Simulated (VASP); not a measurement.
**SnO: single point with PBEsol**

The system is SnO.

```
Sn O
1.0
     3.80462    0.00000    0.00000
     0.00000    3.80462    0.00000
     0.00000    0.00000    4.74993
Sn O
2 2
Cartesian
  0.0000 1.9023 1.1520
  1.9023 0.0000 3.5979
  0.0000 0.0000 0.0000
  1.9023 1.9023 0.0000
```

```yaml
Program: VASP 6.6.1
Task: single point
Functional: PBEsol
Potentials_or_basis: VASP PAW PBE potentials, release 64 (Sn_d, O)
Cutoff: 520 eV
k_mesh: 12 × 12 × 10
Occupations: gaussian, width 0.1 eV
Spin: no spin polarisation
```

```json
{
  "Pressure": "0.3 GPa",
  "Largest force": "0.092 eV/Å",
  "Band gap on the k mesh": "zero (bands 20 and 21 overlap by 0.10 eV)"
}
```

Forces in eV/Å, atoms in the order of the input:
```
Sn   0.000  0.000  0.092
Sn   0.000  0.000 -0.092
O    0.000  0.000  0.000
O    0.000  0.000  0.000
```

Levels at points of the mesh, in eV from the Fermi level:
```csv
k point,band 16,band 17,band 18,band 19,band 20,band 21,band 22,band 23,band 24,band 25
"(0.00, 0.00, 0.00)",-6.41,-3.55,-3.25,-3.25,-0.06,2.07,4.46,4.51,4.51,5.73
"(0.50, 0.00, 0.00)",-5.10,-4.96,-4.96,-2.83,-2.83,3.20,3.20,5.79,5.79,6.02
"(0.50, 0.50, 0.00)",-5.22,-2.58,-2.58,-1.94,-1.94,-0.15,-0.15,4.35,4.35,7.38
"(0.00, 0.00, 0.50)",-3.64,-3.27,-3.27,-3.05,-2.26,1.53,2.72,2.72,3.51,7.97
"(0.50, 0.00, 0.50)",-5.62,-4.91,-4.91,-1.79,-1.79,2.59,2.59,5.25,5.25,6.68
"(0.50, 0.50, 0.50)",-5.75,-2.85,-2.85,-2.58,-2.58,2.23,2.23,4.10,4.10,5.54
```

Wall time 7.1 min on 1 thread of Oxide Virtual Turin-like Processor, with other jobs on the host, peak memory 0.32 GiB.

Caveat: semilocal functionals underestimate gaps, and a narrow one can read as zero; the PAW data sets were made with another functional, which shifts forces and pressure a little; spin-orbit coupling is left out, which moves the levels of the heavy elements.
